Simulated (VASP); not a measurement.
# MnO2 (P4_2/mnm) in VASP: notebook

Runs on MnO2. Level: PBEsol+U. Tasks: single point.

Everything below comes from runs of VASP 6.6.1. Logs are shortened: lines on timing, memory, paths and dates and some standing lists are left out, and cuts for length are marked.

## Step 1: The cell of the first run

The structure is tetragonal, space group P4_2/mnm (No. 136). The conventional cell has a = 4.520 Å, b = 4.520 Å, c = 3.096 Å, α = 90.00°, β = 90.00°, γ = 90.00°. Within 2.6 Å of Mn (site symmetry mmm) lie 6 O at 1.95 to 1.98 Å. O (site symmetry m2m) has 3 Mn at 1.95 to 1.98 Å and 1 O at 2.48 Å within 2.6 Å.

## Step 2: Single point, PBEsol+U, collinear spin, ferromagnetic start

INCAR reads:

```
SYSTEM = MnO2
PREC     = Accurate       ! precision mode
ENCUT    = 520            ! plane-wave cutoff, eV
EDIFF    = 1E-7           ! SCF threshold, eV
ISMEAR   = -1             ! smearing method
SIGMA    = 0.05           ! smearing width, eV
LREAL    = .FALSE.        ! projectors in reciprocal space
LASPH    = .TRUE.         ! aspherical terms in the spheres
NELM     = 150            ! most SCF steps
ALGO     = Normal         ! electronic algorithm
ISIF     = 2              ! what is computed and relaxed
LWAVE    = .FALSE.        ! write WAVECAR
LCHARG   = .TRUE.         ! write CHGCAR
ISPIN    = 2              ! spin polarisation
MAGMOM   = 4 4 0 0 0 0    ! initial moments
LORBIT   = 11             ! projections on sites
LMAXMIX  = 4              ! l up to which the mixer works
LDAU     = .TRUE.         ! DFT+U
LDAUTYPE = 2            
LDAUL    = 2 -1           ! shell
LDAUU    = 8 0            ! U, eV
LDAUJ    = 0 0          
LDAUPRINT= 1            
GGA      = PS             ! functional
LELF     = .TRUE.         ! ELF
LVHAR    = .TRUE.       
NBANDS   = 38             ! bands
```

KPOINTS reads:

```
regular mesh
0
G
  6 6 9
  0 0 0
```

POSCAR reads:

```
MnO2
1.0
    4.5195122964      0.0000000000      0.0000000000
    0.0000000000      4.5195122964      0.0000000000
    0.0000000000      0.0000000000      3.0955052966
Mn O
2 4
Direct
    0.5000000000      0.5000000000      0.5000000000
    0.0000000000      0.0000000000      0.0000000000
    0.8058179441      0.1941820559      0.5000000000
    0.6941820559      0.6941820559      0.0000000000
    0.1941820559      0.8058179441      0.5000000000
    0.3058179441      0.3058179441      0.0000000000
```

Potentials or basis: VASP PAW PBE potentials, release 64 (Mn_pv, O).

Started as:

```console
$ cat potpaw_PBE.64/Mn_pv/POTCAR potpaw_PBE.64/O/POTCAR > POTCAR
$ mpirun -np 1 vasp_std > vasp.out
```

OUTCAR:

```text
SYSTEM = MnO2
   PREC = Accurate
   ENCUT = 520
   EDIFF = 1E-7
   ISMEAR = -1
   LREAL = .FALSE.
   LASPH = .TRUE.
   NELM = 150
   ISIF = 2
   ISPIN = 2
   LORBIT = 11
   GGA = PS

 ion  position               nearest neighbor table
   1  0.500  0.500  0.500-   3 1.95   5 1.95   4 1.98   6 1.98   4 1.98   6 1.98
   2  0.000  0.000  0.000-   4 1.95   6 1.95   5 1.98   3 1.98   3 1.98   5 1.98
   3  0.806  0.194  0.500-   1 1.95   2 1.98   2 1.98
   4  0.694  0.694  0.000-   2 1.95   1 1.98   1 1.98
   5  0.194  0.806  0.500-   1 1.95   2 1.98   2 1.98
   6  0.306  0.306  0.000-   2 1.95   1 1.98   1 1.98

  LATTYP: Found a simple tetragonal cell.
 ALAT       =     4.5195122964
 C/A-ratio  =     0.6849202068

  Lattice vectors:

 A1 = (   4.5195122964,   0.0000000000,   0.0000000000)
 A2 = (   0.0000000000,   4.5195122964,   0.0000000000)
 A3 = (   0.0000000000,   0.0000000000,   3.0955052966)

Analysis of symmetry for initial positions (statically):
=====================================================================
 Subroutine PRICEL returns:
 Original cell was already a primitive cell.

 Routine SETGRP: Setting up the symmetry group for a
 simple tetragonal supercell.

 Subroutine GETGRP returns: Found 16 space group operations
 (whereof  8 operations were pure point group operations)
 out of a pool of 16 trial point group operations.

The static configuration has the point symmetry D_2h.
 The point group associated with its full space group is D_4h.

Analysis of symmetry for dynamics (positions and initial velocities):
=====================================================================
 Subroutine PRICEL returns:
 Original cell was already a primitive cell.

 Routine SETGRP: Setting up the symmetry group for a
 simple tetragonal supercell.

 Subroutine GETGRP returns: Found 16 space group operations
 (whereof  8 operations were pure point group operations)
 out of a pool of 16 trial point group operations.

The dynamic configuration has the point symmetry D_2h.
 The point group associated with its full space group is D_4h.

Analysis of structural, dynamic, and magnetic symmetry:
=====================================================================
 Subroutine PRICEL returns:
[... 221 lines left out ...]
  o =  0.7703  v =  0.0000 -0.7071  0.0000  0.7071 -0.0000  0.0000  0.0000  0.0000  0.0000  0.0000      0.0000  0.0000  0.0000  0.0000  0.0000  0.0000  0.0000  0.0000  0.0000  0.0000
  o =  0.9583  v =  0.5766 -0.0000  0.8170  0.0000  0.0000  0.0000  0.0000  0.0000  0.0000  0.0000      0.0000  0.0000  0.0000  0.0000  0.0000  0.0000  0.0000  0.0000  0.0000  0.0000
  o =  0.9644  v =  0.0000  0.0000  0.0000  0.0000 -1.0000  0.0000  0.0000  0.0000  0.0000  0.0000      0.0000  0.0000  0.0000  0.0000  0.0000  0.0000  0.0000  0.0000  0.0000  0.0000
  o =  0.9659  v =  0.0000  0.7071  0.0000  0.7071  0.0000  0.0000  0.0000  0.0000  0.0000  0.0000      0.0000  0.0000  0.0000  0.0000  0.0000  0.0000  0.0000  0.0000  0.0000  0.0000

 number of electron      50.0000044 magnetization       6.0001162

 Free energy of the ion-electron system (eV)
  ---------------------------------------------------
  ext. energy  EPLUGINS =         0.00000000
  ---------------------------------------------------
  free energy    TOTEN  =       -40.23970536 eV

  energy without entropy =      -40.21104402  energy(sigma->0) =      -40.22537469

 E-fermi :   3.3612     XC(G=0): -11.5561

 val. band max:        3.3595558180   @ k =   0.5000   0.5000   0.2222
 cond. band min:       3.3711546004   @ k =   0.1667   0.0000   0.2222
 fundamental gap:      0.0115987824
 Fermi energy:         3.3611797039

 spin component 1

 k-point     1 :       0.0000    0.0000    0.0000
  band No.  band energies     occupation
      1     -46.7006      1.00000
      2     -46.7006      1.00000
      3     -46.6752      1.00000
      4     -46.6702      1.00000
      5     -46.6499      1.00000
      6     -46.6499      1.00000
[... 1913 lines left out ...]
     36      17.0432      0.00000
     37      19.0867      0.00000

 [... further k-points ...]

 [bands above 37 left out]

------------------------ aborting loop because EDIFF is reached ----------------------------------------

  FORCE on cell =-STRESS in cart. coord.  units (eV):
  Direction    XX          YY          ZZ          XY          YZ          ZX
  --------------------------------------------------------------------------------------
  -------------------------------------------------------------------------------------
  Total       -0.7978627     -0.7978627     -1.4781094      0.0000000      0.0000000      0.0000000
  in kB      -20.2173410    -20.2173410    -37.4543673      0.0000000      0.0000000      0.0000000
  external PRESSURE =     -25.9630164 kB  Pullay stress =       0.0000000 kB

 VOLUME and BASIS-vectors are now :
 -----------------------------------------------------------------------------
  energy-cutoff  :      520.00
  volume of cell :       63.23
      direct lattice vectors                 reciprocal lattice vectors
     4.519512296  0.000000000  0.000000000     0.221262812  0.000000000  0.000000000
     0.000000000  4.519512296  0.000000000     0.000000000  0.221262812  0.000000000
     0.000000000  0.000000000  3.095505297     0.000000000  0.000000000  0.323049035

 POSITION                                       TOTAL-FORCE (eV/Angst)
 -----------------------------------------------------------------------------------
      2.25976      2.25976      1.54775         0.000000      0.000000      0.000000
      0.00000      0.00000      0.00000         0.000000      0.000000      0.000000
      3.64190      0.87761      1.54775         0.013984     -0.013984      0.000000
      3.13736      3.13736      0.00000        -0.013984     -0.013984      0.000000
      0.87761      3.64190      1.54775        -0.013984      0.013984     -0.000000
      1.38215      1.38215      0.00000         0.013984      0.013984     -0.000000
 -----------------------------------------------------------------------------------
    total drift:                                0.000000      0.000000      0.000000

  FREE ENERGIE OF THE ION-ELECTRON SYSTEM (eV)
  ---------------------------------------------------
  free  energy   TOTEN  =       -40.2397053574 eV

  energy  without entropy=      -40.2110440201  energy(sigma->0) =      -40.22537469

 total charge

# of ion       s       p       d       tot
------------------------------------------
    1        0.310   6.367   4.771  11.448
    2        0.310   6.367   4.771  11.448
    3        1.573   3.371   0.000   4.945
    4        1.573   3.371   0.000   4.945
    5        1.573   3.371   0.000   4.945
    6        1.573   3.371   0.000   4.945
--------------------------------------------------
tot          6.914  26.219   9.542  42.675

 magnetization (x)

# of ion       s       p       d       tot
------------------------------------------
    1        0.031   0.037   3.905   3.973
    2        0.031   0.037   3.905   3.973
    3       -0.004  -0.460   0.000  -0.464
    4       -0.004  -0.460   0.000  -0.464
    5       -0.004  -0.460   0.000  -0.464
    6       -0.004  -0.460   0.000  -0.464
--------------------------------------------------
tot          0.047  -1.766   7.810   6.091
```

OSZICAR:

```text
N       E                     dE             d eps       ncg     rms          rms(c)
DAV:   1     0.620669806733E+03    0.62067E+03   -0.27574E+04  7776   0.155E+03
DAV:   2     0.679231699658E+01   -0.61388E+03   -0.56618E+03  7998   0.460E+02
[... 16 lines left out ...]
DAV:  19    -0.402396969192E+02   -0.55972E-05   -0.73737E-05  8796   0.597E-02    0.235E-02
DAV:  20    -0.402397033196E+02   -0.64004E-05   -0.14087E-05  8170   0.235E-02    0.127E-02
DAV:  21    -0.402397046817E+02   -0.13621E-05   -0.80097E-06  8608   0.275E-02    0.668E-03
DAV:  22    -0.402397048959E+02   -0.21415E-06   -0.25450E-06  8250   0.121E-02    0.483E-03
DAV:  23    -0.402397053932E+02   -0.49737E-06   -0.94809E-07  7424   0.888E-03    0.444E-03
DAV:  24    -0.402397053574E+02    0.35807E-07   -0.34761E-07  5976   0.571E-03
   1 F= -.40239705E+02 E0= -.40225375E+02  d E =-.286613E-01  mag=     6.0002
```

stdout:

```text
POSCAR found type information on POSCAR MnO
 POSCAR found :  2 types and       6 ions
 scaLAPACK will be used
 -----------------------------------------------------------------------------
|                                                                             |
|                                                                             |
|     You enforced a specific xc type in the INCAR file but a different       |
|     I HOPE YOU KNOW WHAT YOU ARE DOING!                                     |
|                                                                             |
 -----------------------------------------------------------------------------

 LDA part: xc-table for (Slater+PW92), standard interpolation
 POSCAR, INCAR and KPOINTS ok, starting setup
 FFT: planning ... GRIDC
 FFT: planning ... GRID_SOFT
 FFT: planning ... GRID
 WAVECAR not read
 entering main loop
```

It took 4.4 min on 1 thread of AMD EPYC 7R13, shared host; peak memory 0.31 GiB.

Results:

```
Free energy                                           : -40.2397 eV
Pressure                                              : -2.6 GPa
Largest force                                         : 0.020 eV/Å
Band gap on the k mesh                                : zero (filled and empty bands overlap)
Net moment                                            : 6.00 μB per cell
Site moments                                          : Mn +3.97; O -0.46 μB
Valence electrons inside the program's atomic spheres : Mn 11.45; O 4.95
```

Forces on the atoms (eV/Å):
```
Mn   0.000  0.000  0.000
Mn   0.000  0.000  0.000
O    0.014 -0.014  0.000
O   -0.014 -0.014  0.000
O   -0.014  0.014  0.000
O    0.014  0.014  0.000
```

Levels at points of the mesh, in eV from the Fermi level:
Spin up:
```csv
k point,band 25,band 26,band 27,band 28,band 29,band 30,band 31,band 32
"(0.00, 0.00, 0.00)",-1.39,-0.58,0.11,0.11,0.55,1.80,1.80,2.50
"(0.50, 0.00, 0.00)",-1.31,-1.31,-0.29,-0.29,1.66,1.66,1.72,1.72
"(0.50, 0.50, 0.00)",-0.80,-0.80,0.09,0.09,0.34,0.34,1.74,1.74
```
Spin down:
```tsv
k point	band 20	band 21	band 22	band 23	band 24	band 25
(0.00, 0.00, 0.00)	-0.72	-0.72	-0.20	4.81	4.89	5.29
(0.50, 0.00, 0.00)	-2.20	-0.88	-0.88	5.23	5.23	5.74
(0.50, 0.50, 0.00)	-1.55	-1.53	-1.53	4.84	4.84	5.31
```

Eigenvalues of the final occupation matrices:
```
    site  spin  trace               eigenvalues
site 1 d     1   4.35  0.70 0.77 0.96 0.96 0.97
site 1 d     2   0.44  0.03 0.04 0.04 0.16 0.17
site 2 d     1   4.35  0.70 0.77 0.96 0.96 0.97
site 2 d     2   0.44  0.03 0.04 0.04 0.16 0.17
```

Caveat: the PAW data sets were made with another functional, which shifts forces and pressure a little; the run started ferromagnetic, and an antiferromagnetic order may lie lower in energy.

(Part 1 of 2 ends here.)

The gap in the log of VASP goes by the Fermi energy; the results here count the filled bands.